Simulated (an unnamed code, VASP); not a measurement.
**Two plane-wave programs on Te**

Contents of POSCAR:

```
Te
1.0
   14.0000000000      0.0000000000      0.0000000000
    0.0000000000     14.4000000000      0.0000000000
    0.0000000000      0.0000000000     14.8000000000
Te
1
Direct
    0.5000000000      0.5000000000      0.5000000000
```

INCAR.step1

```
ALGO = Normal
EDIFF = 1E-5
ENCUT = 520
GGA = PE
ISIF = 2
ISMEAR = -1
ISPIN = 2
ISYM = 0
LASPH = True
LORBIT = 11
LREAL = False
LWAVE = True
MAGMOM = 2
NBANDS = 13
NELM = 150
PREC = Accurate
SIGMA = 0.01
```

Contents of INCAR.step2:

```
AEXX = 0.25
ALGO = Normal
EDIFF = 1E-6
ENCUT = 520
GGA = PE
ISIF = 2
ISMEAR = -1
ISPIN = 2
ISTART = 1
ISYM = 0
LASPH = True
LCHARG = True
LELF = True
LHFCALC = True
LORBIT = 11
LREAL = False
LVHAR = True
LWAVE = False
MAGMOM = 2
NBANDS = 13
NELM = 150
PREC = Accurate
PRECFOCK = Normal
SIGMA = 0.01
```

File KPOINTS:

```
k-points
0
Gamma
  1 1 1
```

Input for the unnamed code:

```yaml
crystal:
  lattice:
    - [14.0, 0.0, 0.0]
    - [0.0, 14.4, 0.0]
    - [0.0, 0.0, 14.8]
  atoms:
    - { symbol: Te, position: [0.5, 0.5, 0.5], spin: 2.0 }
  symmetry: { detect: false, time_reversal: true }
hamiltonian:
  xc: pbe0
  pseudopotentials:
    kind: paw
    paw:
      Te: "pseudopotentials/Te.paw"
basis:
  ecutwfc: 420
  fft_grid_basis: typed
kpoints:
  mp_grid: { grid: [1, 1, 1], shift: [0, 0, 0] }
magnetization:
  spin_polarized: true
scf:
  occupations: { method: fermi_dirac, width: 0.01 }
```

Alike in both runs: task single point; functional PBE0; k mesh 1 × 1 × 1; occupations fermi-dirac, width 0.01 eV; collinear spin.

```csv
,VASP,unnamed code
version,VASP 6.6.1,unnamed code
potentials or method,"VASP PAW PBE potentials, release 64 (Te)","plane waves (420 eV) with PAW, scalar-relativistic"
plane-wave cutoff (eV),520,420
valence electrons in the cell,6,16
```

```csv
,VASP,unnamed code,unnamed code less VASP
gap on the k mesh at the Fermi level (eV),2.27,2.26,-0.009
net moment per atom (μB),2.00,2.00,0.000
size of the moment on the site where the two differ most (μB),1.02,2.00,+0.976
```

Site moments also hang on the region over which each program counts them. VASP's potentials hold 6 valence electrons a cell and the unnamed code's 16, so a difference there can come from the potentials and not from the codes. The unnamed code's warnings: stability check not made.

Neither program's run includes spin-orbit coupling.

How long it took:

- unnamed code: 18 s of wall time on 4 threads of an Arm Neoverse V1, started by `dft run input.yaml --threads 4 --pin off --max-ram 10240MiB --backend cpu --events-out ev --progress --plain --runs-dir out`.

Each time is that of a single run on a shared host, so it is rough. A time includes anything else that the run computed. The unnamed code was a development build. These times show the scale of the cost.
